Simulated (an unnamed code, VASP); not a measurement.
**One calculation of KAl2, two programs**

```
K Al
1.0
     0.00000    3.75323    3.75323
     3.75323    0.00000    3.75323
     3.75323    3.75323    0.00000
K Al
1 2
Direct
  0.00000 0.00000 0.00000
  0.25000 0.25000 0.25000
  0.75000 0.75000 0.75000
```

Alike in both runs: functional PBE; k mesh 12 × 12 × 12; occupations gaussian, width 0.1 eV; no spin polarisation.

The unnamed code relaxed the structure, and its values are those at the end. VASP's run is a single point on that final structure, the one shown.

```csv
,VASP,unnamed code
version,VASP 6.6.1,unnamed code
potentials or method,"VASP PAW PBE potentials, release 64 (K_sv, Al)","scalar-relativistic, plane waves, PAW"
plane-wave cutoff (eV),520,420
valence electrons in the cell,15,15
```

```csv
,VASP,unnamed code,unnamed code less VASP
gap on the k mesh at the Fermi level (eV),none,none,-
pressure (GPa),0.0,0.0,-0.02
```

A gap of «none» marks a metal or a gap that the smearing closes. With one functional, cell and mesh, what is left measures potentials, basis and numerics.

How long it took:

- unnamed code: 21 s of wall time on 1 thread of an Arm Neoverse V1, started by `dft run input.yaml --threads 1 --pin off --max-ram 2560MiB --backend cpu --events-out ev --progress --plain --runs-dir out`.

Each time is that of a single run on a shared host, so it is rough. The unnamed code's time covers its whole relaxation, of 4 steps. The unnamed code was a development build.
